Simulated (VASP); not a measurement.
A run of VASP 6.6.1 is set up as follows.

INCAR

```
ALGO = Normal
EDIFF = 1E-6
ENCUT = 500
GGA = PE
GGA_COMPAT = F
ISIF = 2
ISMEAR = 0
LASPH = T
LCHARG = F
LREAL = F
LWAVE = F
NBANDS = 17
NELM = 120
PREC = Accurate
SIGMA = 0.01
```

File KPOINTS:

```
k-points
0
Gamma
  4 4 4
```

POSCAR

```
TePb
1.0
    0.0000000000      3.2678368520      3.2678368520
    3.2678368520      0.0000000000      3.2678368520
    3.2678368520      3.2678368520      0.0000000000
Pb Te
1 1
Direct
    0.0000000000      0.0000000000      0.0000000000
    0.5000000000      0.5000000000      0.5000000000
```

Potentials or basis: VASP PAW PBE potentials, release 64 (Pb_d, Te).

Run with:

```bash
$ cat potpaw_PBE.64/Pb_d/POTCAR potpaw_PBE.64/Te/POTCAR > POTCAR
$ mpirun -np 1 vasp_std > vasp.out
```

Q: Predict the band gap on the k mesh.

A: 0.80 eV, direct.

Q: Estimate the pressure.

A: 0.6 GPa.

Caveat: spin-orbit coupling is left out, which moves the levels of the heavy elements. A k mesh can miss the band edges.

Cost: the PBE single point behind this (2 atoms in its input) took 25 s of wall time on one MPI rank of Intel Xeon 8259CL. The host was shared, so the time is rough.
